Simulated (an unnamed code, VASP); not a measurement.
## One calculation of Ag, two programs

```xyz
1
Lattice="0.0000 2.0431 1.9409 2.0431 0.0000 1.9409 2.0431 2.0431 0.0000" Properties=species:S:1:pos:R:3 pbc="T T T"
Ag    0.0000    0.0000    0.0000
```

Change from the starting cell: strain -0.0500 x Voigt [0, 0, 1, 0, 0, 0], atoms carried along.

Alike in both runs: task single point; functional r2SCAN; k mesh 20 × 20 × 20; occupations gaussian, width 0.15 eV; no spin polarisation.

|  | VASP | unnamed code |
| --- | --- | --- |
| version | VASP 6.6.1 | unnamed code |
| potentials or method | VASP PAW PBE potentials, release 64 (Ag) | scalar-relativistic, plane waves, PAW |
| plane-wave cutoff (eV) | 520 | 500 |
| valence electrons in the cell | 11 | 19 |

```tsv
	VASP	unnamed code	unnamed code less VASP
gap on the k mesh at the Fermi level (eV)	none	none	-
pressure (GPa)	8.4	8.1	-0.27
traceless stress, the component that is largest in VASP (GPa)	1.38	1.36	-0.023
```

VASP's potentials were made for PBE, not for r2SCAN. A gap of «none» marks a metal or a gap that the smearing closes. VASP's potentials hold 11 valence electrons a cell and the unnamed code's 19, so a difference there can come from the potentials and not from the codes.

Run times:

|  | VASP | unnamed code |
| --- | --- | --- |
| wall time | not given | 11 s |
| run on | 1 core | 1 thread |
| processor | Intel Xeon 6975P-C (Granite Rapids) | Intel Xeon Platinum 8488C (Sapphire Rapids) |
| launch command | `mpirun -np 1 vasp_std > vasp.out` | `dft run input.yaml --threads 1 --pin off --max-ram 2560MiB --backend cpu --events-out ev --progress --plain --runs-dir out` |

Each time is that of a single run on a host shared with other jobs, which can slow it. A run may also have computed things that aren't shown. The unnamed code was a development build.
